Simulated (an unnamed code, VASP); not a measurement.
# Two plane-wave programs on MgSnO2

```
Mg Sn O
1.0
     0.00000    3.90012    0.00000
     0.00000    0.00000    5.27649
     7.80024    0.00000    0.00000
Mg Sn O
2 2 4
Direct
  0.50000 0.90092 0.25000
  0.50000 0.90092 0.75000
  0.00000 0.19802 0.00000
  0.00000 0.19802 0.50000
  0.50000 0.99053 0.00000
  0.50000 0.99053 0.50000
  0.00000 0.99053 0.25000
  0.00000 0.99053 0.75000
```

Alike in both runs: task single point; functional PBE; k mesh 4 × 4 × 2; occupations gaussian, width 0.1 eV; no spin polarisation.

|  | VASP | unnamed code |
| --- | --- | --- |
| version | VASP 6.6.1 | unnamed code |
| potentials or method | VASP PAW PBE potentials, release 64 (Mg, Sn_d, O) | scalar-relativistic, plane waves, PAW |
| plane-wave cutoff (eV) | 520 | 420 |
| valence electrons in the cell | 56 | 72 |

|  | VASP | unnamed code | unnamed code less VASP |
| --- | --- | --- | --- |
| gap on the k mesh at the Fermi level (eV) | 1.68 | 1.71 | +0.034 |
| least direct gap on the mesh (eV) | 1.68 | 1.71 | +0.034 |
| pressure (GPa) | 0.0 | 0.0 | +0.03 |
| rms of the force components (eV/Å) | 0.027 | 0.002 | -0.0252 |

Atom by atom the forces differ by 0.026 eV/Å (rms over components). VASP's potentials hold 56 valence electrons a cell and the unnamed code's 72, so a difference there can come from the potentials and not from the codes.

Time and hardware:

- unnamed code: 9.8 s of wall time on 1 thread of an Intel Xeon at 2.7 GHz, started by `dft run input.yaml --threads 1 --pin off --max-ram 2560MiB --backend cpu --events-out ev --progress --plain --runs-dir out`.

Each run was timed once on a shared host, so it is rough. A run may also have computed things that aren't shown. The unnamed code was a development build.
